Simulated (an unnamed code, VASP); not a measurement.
## One calculation of CoCl2O2, two programs

INCAR

```
  ALGO = Normal
  EDIFF = 1E-7
  ENCUT = 520
  GGA = PE
  ISIF = 2
  ISMEAR = -1
  ISPIN = 2
  LASPH = T
  LCHARG = F
  LMAXMIX = 4
  LORBIT = 11
  LREAL = F
  LWAVE = F
  MAGMOM = 4 0 0 0 0
  NBANDS = 30
  NELM = 150
  NUPDOWN = 4.0
  PREC = Accurate
  SIGMA = 0.05
```

File KPOINTS:

```
k-points
0
Gamma
  4 4 7
```

POSCAR

```
CoCl2O2
1.0
    3.5808710000     -3.9269530000      0.0000000000
    3.5808710000      3.9269530000      0.0000000000
   -0.4203970000      0.0000000000      3.4576140000
Co Cl O
1 2 2
Direct
    0.0000000000      0.0000000000      0.0000000000
    0.7655230000      0.7655230000      0.4279410000
    0.2344770000      0.2344770000      0.5720590000
    0.7918370000      0.2081630000      0.0000000000
    0.2081630000      0.7918370000      0.0000000000
```

input.yaml

```yaml
crystal:
  lattice:
    - [3.580871, -3.926953, 0.0]
    - [3.580871, 3.926953, 0.0]
    - [-0.420397, 0.0, 3.457614]
  atoms:
    - { symbol: Co, position: [0.0, 0.0, 0.0], spin: 4.0 }
    - { symbol: Cl, position: [0.765523, 0.765523, 0.427941] }
    - { symbol: Cl, position: [0.234477, 0.234477, 0.572059] }
    - { symbol: O, position: [0.791837, 0.208163, 0.0] }
    - { symbol: O, position: [0.208163, 0.791837, 0.0] }
hamiltonian:
  xc: pbe
  pseudopotentials: { kind: paw }
magnetization:
  spin_polarized: true
  initial_magnetization: 4.0
  spin_locking: { lock_magnetization: hard }
kpoints:
  mp_grid: { grid: [4, 4, 7] }
scf:
  occupations: { method: fermi_dirac, width: 0.05 }
  lower_state_search: "off"
output:
  forces: true
  stress: true
  eigenvalues: true
```

Alike in both runs: task single point; functional PBE; k mesh 4 × 4 × 7; occupations fermi-dirac, width 0.05 eV; collinear spin; fixed moment 4 μB.

|  | VASP | unnamed code |
| --- | --- | --- |
| version | VASP 6.6.1 | unnamed code |
| potentials or method | VASP PAW PBE potentials, release 64 (Co, Cl, O) | unnamed-code PAW |
| plane-wave cutoff (eV) | 520 | 420 |
| valence electrons in the cell | 35 | 43 |

```csv
,VASP,unnamed code,unnamed code less VASP
pressure (GPa),2.9,3.0,+0.13
"traceless stress, the component that is largest in VASP (GPa)",11.09,10.47,-0.623
rms of the force components (eV/Å),0.972,0.928,-0.0444
net moment per atom (μB),0.80,0.80,0.000
size of the moment on the site where the two differ most (μB),0.83,0.75,-0.083
```

Site moments also hang on the region over which each program counts them. Atom by atom the forces differ by 0.046 eV/Å (rms over components). The functional is the same, so the differences come from potentials, cutoffs and numerics. VASP's potentials hold 35 valence electrons a cell and the unnamed code's 43, so a difference there can come from the potentials and not from the codes.

Run times:

- unnamed code: 10 s of wall time on 2 threads of an Arm Neoverse V2, started by `dft run input.yaml --threads 2 --pin off --max-ram 5632MiB --backend cpu --events-out ev --progress --plain --runs-dir out`.

Each run was timed once on a shared host, so it is rough. A time includes anything else that the run computed. The unnamed code was a development build.
